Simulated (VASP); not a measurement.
**Li2O: single point with PBE**

Crystal: Li2O.

```
Li O
1.0
     0.00000    2.43806    2.07235
     2.43806    0.00000    2.07235
     2.43806    2.43806    0.00000
Li O
2 1
Direct
  0.25000 0.25000 0.25000
  0.75000 0.75000 0.75000
  0.00000 0.00000 0.00000
```

This cell differs from its parent crystal: ratio of the length along z to the lengths across it x 0.85, volume and fractional coordinates fixed.

| Item | Value |
| --- | --- |
| Program | VASP 6.6.1 |
| Task | single point |
| Functional | PBE |
| Potentials or basis | VASP PAW PBE potentials, release 64 (Li_sv, O) |
| Cutoff | 750 eV |
| k mesh | 10 × 10 × 10 |
| Occupations | gaussian, width 0.05 eV |
| Spin | no spin polarisation |
| Dipole correction | no |
| Further INCAR settings | ALGO = Normal; EDIFF = 1e-06; NBANDS = 13 |

```
Pressure               : -0.2 GPa
Band gap on the k mesh : 4.56 eV (least direct gap 5.04 eV)
```

Stress tensor (GPa, compression positive):
```
-9.39  0.00  0.00
 0.00 -9.39  0.00
 0.00  0.00 18.17
```

Levels at points of the mesh, in eV from the valence-band top:
| k point | band 4 | band 5 | band 6 | band 7 | band 8 | band 9 |
| --- | --- | --- | --- | --- | --- | --- |
| (0.00, 0.00, 0.00) | -0.37 | -0.37 | 0.00 | 5.04 | 10.77 | 12.32 |
| (0.50, 0.00, 0.00) | -3.02 | -1.05 | -0.35 | 9.07 | 9.13 | 10.73 |
| (0.50, 0.50, 0.00) | -2.16 | -2.16 | -1.52 | 4.56 | 12.67 | 12.67 |
| (0.50, 0.00, 0.50) | -2.03 | -1.32 | -1.27 | 4.89 | 11.81 | 13.56 |

It used 41 s of CPU time on 1 thread of Intel Xeon 8259CL, on a shared host.

Caveat: the stress differs along the axes, from -9 to 18 GPa. A k mesh can miss the band edges.
